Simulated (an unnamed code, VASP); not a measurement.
## La2O: VASP beside the unnamed code

```
CELL_PARAMETERS angstrom
-2.54457 2.54457 5.64267
2.54457 -2.54457 5.64267
2.54457 2.54457 -5.64267
ATOMIC_POSITIONS crystal
La 0.76419 0.76419 0.00000
La 0.23581 0.23581 0.00000
La 0.51419 0.01419 0.50000
La 0.98581 0.48581 0.50000
O 0.75000 0.25000 0.50000
O 0.00000 0.00000 0.00000
```

Alike in both runs: functional PBE; k mesh 8 × 8 × 8; occupations gaussian, width 0.1 eV; no spin polarisation.

The unnamed code relaxed the structure, and its values are those at the end. VASP's run is a single point on that final structure, the one shown.

```csv
,VASP,unnamed code
version,VASP 6.6.1,unnamed code
potentials or method,"VASP PAW PBE potentials, release 64 (La, O)","scalar-relativistic, plane waves, PAW"
plane-wave cutoff (eV),520,420
valence electrons in the cell,56,56
```

|  | VASP | unnamed code | unnamed code less VASP |
| --- | --- | --- | --- |
| gap on the k mesh at the Fermi level (eV) | none | none | - |
| pressure (GPa) | -0.1 | 0.0 | +0.09 |
| rms of the force components (eV/Å) | 0.003 | 0.000 | -0.0034 |

A gap of «none» marks a metal or a gap that the smearing closes.

Neither program's run includes spin-orbit coupling.

Time and hardware:

- unnamed code: 90 s of wall time on 1 thread of an Intel Xeon 6975P-C (Granite Rapids), started by `dft run input.yaml --threads 1 --pin off --max-ram 2560MiB --backend cpu --events-out ev --progress --plain --runs-dir out`.

Each time is that of a single run on a shared host, so it is rough. The unnamed code's time covers its whole relaxation, of 7 steps. The unnamed code was a development build. These times show the scale of the cost.
